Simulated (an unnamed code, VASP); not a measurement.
**Two plane-wave programs on SnO2**

```
CELL_PARAMETERS angstrom
4.73735 0.00000 0.00000
0.00000 4.73735 0.00000
0.00000 0.00000 3.18640
ATOMIC_POSITIONS crystal
Sn 0.00000 0.00000 0.00000
Sn 0.50000 0.50000 0.50000
O 0.30562 0.30562 0.00000
O 0.19438 0.80562 0.50000
O 0.69438 0.69438 0.00000
O 0.80562 0.19438 0.50000
```

Alike in both runs: task relaxation of the atoms; functional LDA; k mesh 6 × 6 × 8; occupations gaussian, width 0.02 eV; no spin polarisation.

|  | VASP | unnamed code |
| --- | --- | --- |
| version | VASP 6.6.1 | unnamed code |
| potentials or method | VASP PAW LDA potentials, release 64 (Sn_d, O), cutoff 520 eV | scalar-relativistic, plane waves, PAW |
| valence electrons in the cell | 52 | 52 |

|  | VASP | unnamed code | unnamed code less VASP |
| --- | --- | --- | --- |
| gap on the k mesh at the Fermi level, each at its own relaxed structure (eV) | 1.15 | 1.12 | -0.025 |

LDA's correlation is that of Perdew and Zunger in VASP and of Perdew and Wang (1992) in the unnamed code. The unnamed code's warnings: stress scf threshold loose.

Time and hardware:

- unnamed code: 5.5 s of wall time on 4 threads of an Intel Xeon Platinum 8259CL (Skylake/Cascade Lake), started by `dft run input.yaml --threads 4 --pin off --max-ram 12288MiB --backend cpu --events-out ev --progress --plain --runs-dir out`.

Each run was timed once on a shared host, so it is rough. The unnamed code's time covers its whole relaxation, of 4 steps. The unnamed code was a development build.
